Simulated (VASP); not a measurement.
# CaAlSiH (Cm) in VASP: single point with LDA

Aim: the single point of CaAlSiH with LDA.

All numbers are computed with VASP 6.6.1; they aren't measurements. Logs are shortened: lines on timing, memory, paths and dates and some standing lists are left out, and cuts for length are marked.

## (1) The cell of the first run

It takes space group Cm (No. 8, monoclinic). Conventional cell: a = 7.083 Å, b = 4.090 Å, c = 4.458 Å, α = 90.00°, β = 90.00°, γ = 90.00°. Ca (site symmetry m) has 3 H at 2.22 to 2.75 Å within 2.9 Å. Within 2.5 Å of Al (site symmetry m) lie 1 H at 1.80 Å and 3 Si at 2.40 to 2.41 Å. Si (site symmetry m) has 3 Al at 2.40 to 2.41 Å and 2 H at 2.97 to 3.00 Å and 3 Ca at 3.07 to 3.08 Å within 3.2 Å. Within 2.4 Å of H (site symmetry m) lie 1 Al at 1.80 Å and 2 Ca at 2.22 Å.

## (2) Single point, LDA (atoms displaced along a vibrational mode)

File INCAR:

```
SYSTEM = CaAlSiH
PREC     = Accurate       ! precision mode
ENCUT    = 520            ! plane-wave cutoff, eV
EDIFF    = 1E-6           ! SCF threshold, eV
ISMEAR   = 0              ! smearing method
SIGMA    = 0.03           ! smearing width, eV
LREAL    = .FALSE.        ! projectors in reciprocal space
LASPH    = .TRUE.         ! aspherical terms in the spheres
NELM     = 100            ! most SCF steps
ALGO     = Normal         ! electronic algorithm
ISIF     = 2              ! what is computed and relaxed
LWAVE    = .FALSE.        ! write WAVECAR
LCHARG   = .FALSE.        ! write CHGCAR
NBANDS   = 17             ! bands
```

File KPOINTS:

```
Automatic mesh
0
G
  9 9 8
  0 0 0
```

File POSCAR:

```
CaAlSiH
1.0
    4.0895539121      0.0000000000      0.0000000000
   -2.0447769561      3.5416575780      0.0000000000
    0.0000000000      0.0000000000      4.4575778630
Ca Al Si H
1 1 1 1
Direct
    1.0004543139      0.0009086279      0.0070869358
    0.6669520183      0.3339040366      0.4641972688
    0.3342957939      0.6685915877      0.5658519479
    0.6141488848      0.2282977697      0.0695638475
```

Potentials or basis: VASP PAW LDA potentials, release 64 (Ca_sv, Al, Si, H).

Started as:

```
$ cat potpaw_LDA.64/Ca_sv/POTCAR potpaw_LDA.64/Al/POTCAR potpaw_LDA.64/Si/POTCAR potpaw_LDA.64/H/POTCAR > POTCAR
$ mpirun -np 1 vasp_std > vasp.out
```

OUTCAR:

```text
SYSTEM = CaAlSiH
   PREC = Accurate
   ENCUT = 520
   EDIFF = 1E-6
   ISMEAR = 0
   LREAL = .FALSE.
   LASPH = .TRUE.
   NELM = 100
   ISIF = 2

 ion  position               nearest neighbor table
   1  0.000  0.001  0.007-   3 3.07   3 3.07   3 3.08   2 3.12   2 3.12   2 3.12
   2  0.667  0.334  0.464-   4 1.80   3 2.40   3 2.41   3 2.41   1 3.12   1 3.12   1 3.12
   3  0.334  0.669  0.566-   2 2.40   2 2.41   2 2.41   1 3.07   1 3.07   1 3.08
   4  0.614  0.228  0.070-   2 1.80

  LATTYP: Found a hexagonal cell.
 ALAT       =     4.0895539121
 C/A-ratio  =     1.0899912212

  Lattice vectors:

 A1 = (   4.0895539121,   0.0000000000,   0.0000000000)
 A2 = (  -2.0447769561,   3.5416575780,   0.0000000000)
 A3 = (   0.0000000000,   0.0000000000,   4.4575778630)

Analysis of symmetry for initial positions (statically):
=====================================================================
 Subroutine PRICEL returns:
 Original cell was already a primitive cell.

 Routine SETGRP: Setting up the symmetry group for a
 hexagonal supercell.

 Subroutine GETGRP returns: Found  2 space group operations
 (whereof  2 operations were pure point group operations)
 out of a pool of 24 trial point group operations.

The static configuration has the point symmetry C_1h.

Analysis of symmetry for dynamics (positions and initial velocities):
=====================================================================
 Subroutine PRICEL returns:
 Original cell was already a primitive cell.

 Routine SETGRP: Setting up the symmetry group for a
 hexagonal supercell.

 Subroutine GETGRP returns: Found  2 space group operations
 (whereof  2 operations were pure point group operations)
 out of a pool of 24 trial point group operations.

The dynamic configuration has the point symmetry C_1h.

 Subroutine INISYM returns: Found  2 space group operations
 (whereof  2 operations are pure point group operations),
 and found     1 'primitive' translations

----------------------------------------------------------------------------------------

                                     Primitive cell

  volume of cell :      64.5627

  direct lattice vectors                    reciprocal lattice vectors
     4.089553912  0.000000000  0.000000000     0.244525447  0.141176833  0.000000000
    -2.044776956  3.541657578  0.000000000     0.000000000  0.282353666  0.000000000
     0.000000000  0.000000000  4.457577863     0.000000000  0.000000000  0.224337080

  length of vectors
     4.089553912  4.089553912  4.457577863     0.282353666  0.282353666  0.224337080

  position of ions in fractional coordinates (direct lattice)
     0.000454314  0.000908628  0.007086936
     0.666952018  0.333904037  0.464197269
     0.334295794  0.668591588  0.565851948
     0.614148885  0.228297770  0.069563847

  ion indices of the primitive-cell ions
   primitive index   ion index
                 1           1
                 2           2
                 3           3
                 4           4

----------------------------------------------------------------------------------------

 KPOINTS: Automatic mesh

Automatic generation of k-mesh.
 Grid dimensions read from file:
 generate k-points for:    9    9    8

 Generating k-lattice:

  Cartesian coordinates                     Fractional coordinates (reciprocal lattice)
     0.027169494  0.015686315  0.000000000     0.111111111  0.000000000  0.000000000
     0.000000000  0.031372630  0.000000000     0.000000000  0.111111111  0.000000000
     0.000000000  0.000000000  0.028042135     0.000000000  0.000000000  0.125000000

  Length of vectors
     0.031372630  0.031372630  0.028042135

  Shift w.r.t. Gamma in fractional coordinates (k-lattice)
     0.000000000  0.000000000  0.000000000

 Subroutine IBZKPT returns following result:
 ===========================================

 Found    185 irreducible k-points:

 Following reciprocal coordinates:
            Coordinates               Weight
  0.000000  0.000000  0.000000      1.000000
  0.111111  0.000000  0.000000      4.000000
  0.000000  0.111111  0.000000      2.000000
  0.222222  0.000000  0.000000      4.000000
  0.000000  0.222222  0.000000      2.000000
  0.333333  0.000000  0.000000      4.000000
[... 16 lines left out ...]
 -0.222222 -0.444444  0.000000      4.000000
  0.444444  0.333333  0.000000      4.000000
 [... further k-points ...]
   k-points           NKPTS =    185   k-points in BZ     NKDIM =    185   number of bands    NBANDS=     17
   number of dos      NEDOS =    301   number of ions     NIONS =      4
   total plane-waves  NPLWV =  32400
   dimension x,y,z NGX =    30 NGY =   30 NGZ =   36
   dimension x,y,z NGXF=    60 NGYF=   60 NGZF=   72
   ions per type =               1   1   1   1
   NGX,Y,Z   is equivalent  to a cutoff of  12.20, 12.20, 13.43 a.u.
   NGXF,Y,Z  is equivalent  to a cutoff of  24.39, 24.39, 26.85 a.u.
 SYSTEM =  CaAlSiH
   PREC   = accura    normal or accurate (medium, high low for compatibility)
   ISTART =      0    job   : 0-new  1-cont  2-samecut
   ICHARG =      2    charge: 1-file 2-atom 10-const
   ISPIN  =      1    spin polarized calculation?
   LNONCOLLINEAR =      F non collinear calculations
   LSORBIT =      F    spin-orbit coupling
   LASPH  =      T    aspherical Exc in radial PAW
   ENCUT  =  520.0 eV  38.22 Ry    6.18 a.u.   7.60  7.60  8.29*2*pi/ulx,y,z
   NELM   =    100;   NELMIN=  2; NELMDL= -5     # of ELM steps
   EDIFF  = 0.1E-05   stopping-criterion for ELM
   LREAL  =      F    real-space projection
   EDIFFG = 0.1E-04   stopping-criterion for IOM
   NSW    =      0    number of steps for IOM
   IBRION =     -1    ionic relax: 0-MD 1-quasi-New 2-CG
   NFREE  =      0    steps in history (QN), initial steepest desc. (CG)
   ISIF   =      2    stress and relaxation
   ISYM   =      2    0-nonsym 1-usesym 2-fastsym
   POTIM  = 0.5000    time-step for ionic-motion
   TEBEG  =    0.0;   TEEND  =   0.0 temperature during run
   PSTRESS=    0.0 pullay stress
   NELECT =      18.0000    total number of electrons
   NUPDOWN=      -1.0000    fix difference up-down
   EMIN   =  10.00;   EMAX   =-10.00  energy-range for DOS
   EFERMI =   0.00;   METHOD = LEGACY
   ISMEAR =     0;   SIGMA  =   0.03  broadening in eV -4-tet -1-fermi 0-gaus
   EFERMI_NEDOS =   21; number of points for ismear=-14 and -15
   IALGO  =     38    algorithm
   IMIX   =      4    mixing-type and parameters
     AMIX     =   0.40;   BMIX     =  1.00
     AMIX_MAG =   1.60;   BMIX_MAG =  1.00
  volume/ion in A,a.u.               =      16.14       108.92
  Fermi-wavevector in a.u.,A,eV,Ry     =   1.069478  2.021020 15.562115  1.143783
  Thomas-Fermi vector in A             =   2.205159
   LORBIT       =      0    0 simple, 1 ext, 2 COOP (PROOUT), +10 PAW based schemes
   GGA     = CA    functional components
   LHFCALC =     F    Hartree Fock is set to
   AEXX    =    0.0000 exact exchange contribution
   IVDW    =     0    specifies the selected vdW correction
   LEPSILON=     F    determine dielectric tensor
   LRPA    =     F    only Hartree local field effects (RPA)
 non-spin polarized calculation
 Gauss-broadening in eV      SIGMA  =   0.03
  energy-cutoff  :      520.00
  volume of cell :       64.56
 maximum number of plane-waves:      1763
   NGX = 15   NGY = 15   NGZ = 17

 number of electron      17.9999998 magnetization

 Free energy of the ion-electron system (eV)
  ---------------------------------------------------
  ext. energy  EPLUGINS =         0.00000000
  ---------------------------------------------------
  free energy    TOTEN  =       -17.54293058 eV

  energy without entropy =      -17.54293058  energy(sigma->0) =      -17.54293058

 E-fermi :   5.5114     XC(G=0):  -9.9515

 val. band max:        5.3284825457   @ k =   0.0000   0.0000   0.5000
 cond. band min:       5.6641691111   @ k =   0.0000   0.4444   0.1250
 fundamental gap:      0.3356865654
 Fermi energy:         5.5113752917

 k-point     1 :       0.0000    0.0000    0.0000
  band No.  band energies     occupation
      1     -34.9881      2.00000
      2     -16.3953      2.00000
      3     -16.2905      2.00000
      4     -16.2797      2.00000
      5      -4.9252      2.00000
      6       1.0147      2.00000
[... 9 lines left out ...]
     16       9.5622      0.00000
     17       9.7200      0.00000

 k-point     2 :       0.1111    0.0000    0.0000
  band No.  band energies     occupation
      1     -34.9872      2.00000
      2     -16.3935      2.00000
      3     -16.2983      2.00000
      4     -16.2887      2.00000
      5      -4.7834      2.00000
      6       0.9463      2.00000
[... 9 lines left out ...]
     16       9.7376      0.00000
     17      10.2293      0.00000

 k-point     3 :       0.0000    0.1111    0.0000
  band No.  band energies     occupation
      1     -34.9873      2.00000
      2     -16.3935      2.00000
      3     -16.3024      2.00000
      4     -16.2822      2.00000
      5      -4.7848      2.00000
      6       0.8908      2.00000
[... 9 lines left out ...]
     16       9.8316      0.00000
     17      10.2073      0.00000

 k-point     4 :       0.2222    0.0000    0.0000
  band No.  band energies     occupation
      1     -34.9851      2.00000
      2     -16.3888      2.00000
      3     -16.3314      2.00000
      4     -16.2978      2.00000
      5      -4.3702      2.00000
      6       0.5649      2.00000
[... 9 lines left out ...]
     16      10.6357      0.00000
     17      10.6823      0.00000
[... 343 lines left out ...]
      1     -34.9805      2.00000
      2     -16.3797      2.00000
      3     -16.3775      2.00000
      4     -16.3359      2.00000
      5      -2.6719      2.00000
      6      -1.3084      2.00000
[... 9 lines left out ...]
     16      11.2979      0.00000
     17      11.7808      0.00000

 k-point    23 :      -0.2222   -0.4444    0.0000
  band No.  band energies     occupation
      1     -34.9807      2.00000
      2     -16.3795      2.00000
      3     -16.3737      2.00000
      4     -16.3335      2.00000
      5      -2.6090      2.00000
      6      -1.4919      2.00000
[... 9 lines left out ...]
     16      11.3628      0.00000
     17      11.7163      0.00000

 k-point    24 :       0.4444    0.3333    0.0000
  band No.  band energies     occupation
      1     -34.9804      2.00000
      2     -16.3845      2.00000
      3     -16.3783      2.00000
      4     -16.3345      2.00000
      5      -2.7025      2.00000
      6      -1.1978      2.00000
[... 9 lines left out ...]
     16      11.4460      0.00000
     17      11.5987      0.00000

 [... further k-points ...]

------------------------ aborting loop because EDIFF is reached ----------------------------------------

  FORCE on cell =-STRESS in cart. coord.  units (eV):
  Direction    XX          YY          ZZ          XY          YZ          ZX
  --------------------------------------------------------------------------------------
  -------------------------------------------------------------------------------------
  Total       -0.0438521      0.6897614     -0.1452854     -0.0000000     -0.6104941      0.0000000
  in kB       -1.0882265     17.1170160     -3.6053814     -0.0000000    -15.1499298      0.0000000
  external PRESSURE =       4.1411360 kB  Pullay stress =       0.0000000 kB

 VOLUME and BASIS-vectors are now :
 -----------------------------------------------------------------------------
  energy-cutoff  :      520.00
  volume of cell :       64.56
      direct lattice vectors                 reciprocal lattice vectors
     4.089553912  0.000000000  0.000000000     0.244525447  0.141176833  0.000000000
    -2.044776956  3.541657578  0.000000000     0.000000000  0.282353666  0.000000000
     0.000000000  0.000000000  4.457577863     0.000000000  0.000000000  0.224337080

 POSITION                                       TOTAL-FORCE (eV/Angst)
 -----------------------------------------------------------------------------------
     -0.00000      0.00322      0.03159         0.000000     -0.125383     -0.038577
      2.04478      1.18257      2.06920         0.000000     -0.104009     -0.137181
      0.00000      2.36792      2.52233         0.000000     -0.417260      0.006737
      2.04478      0.80855      0.31009        -0.000000      0.646652      0.169021
 -----------------------------------------------------------------------------------
    total drift:                                0.000000      0.000276      0.000560

  FREE ENERGIE OF THE ION-ELECTRON SYSTEM (eV)
  ---------------------------------------------------
  free  energy   TOTEN  =       -17.5429305757 eV

  energy  without entropy=      -17.5429305757  energy(sigma->0) =      -17.54293058
```

Run time: 2.6 min. Hardware: 1 thread of Intel Xeon Platinum 8375C at 2.90GHz (Ice Lake), shared host; peak memory 0.34 GiB.

What came out:

```yaml
Free_energy: -17.5429 eV
Pressure: 0.4 GPa
Largest_force: 0.668 eV/Å
Band_gap_on_the_k_mesh: 0.34 eV (least direct gap 1.22 eV)
```

Forces in eV/Å, atoms in the order of the input:
```
Ca   0.000 -0.125 -0.039
Al   0.000 -0.104 -0.137
Si   0.000 -0.417  0.007
H    0.000  0.647  0.169
```

Stress tensor (GPa, compression positive):
```
-0.11  0.00  0.00
 0.00  1.71 -1.51
 0.00 -1.51 -0.36
```

Levels at points of the mesh, in eV from the valence-band top:
| k point | band 5 | band 6 | band 7 | band 8 | band 9 | band 10 | band 11 | band 12 | band 13 | band 14 |
| --- | --- | --- | --- | --- | --- | --- | --- | --- | --- | --- |
| (0.00, 0.00, 0.00) | -10.25 | -4.31 | -1.79 | -1.10 | -1.08 | 1.46 | 2.50 | 2.51 | 3.52 | 3.55 |
| (0.00, 0.00, 0.50) | -9.41 | -6.65 | -0.57 | -0.53 | 0.00 | 1.22 | 1.33 | 2.20 | 2.21 | 2.52 |

Caveat: the cell differs from its parent crystal (atoms displaced along a vibrational mode); an odd mesh through Γ misses points on the zone boundary, where band edges can lie.
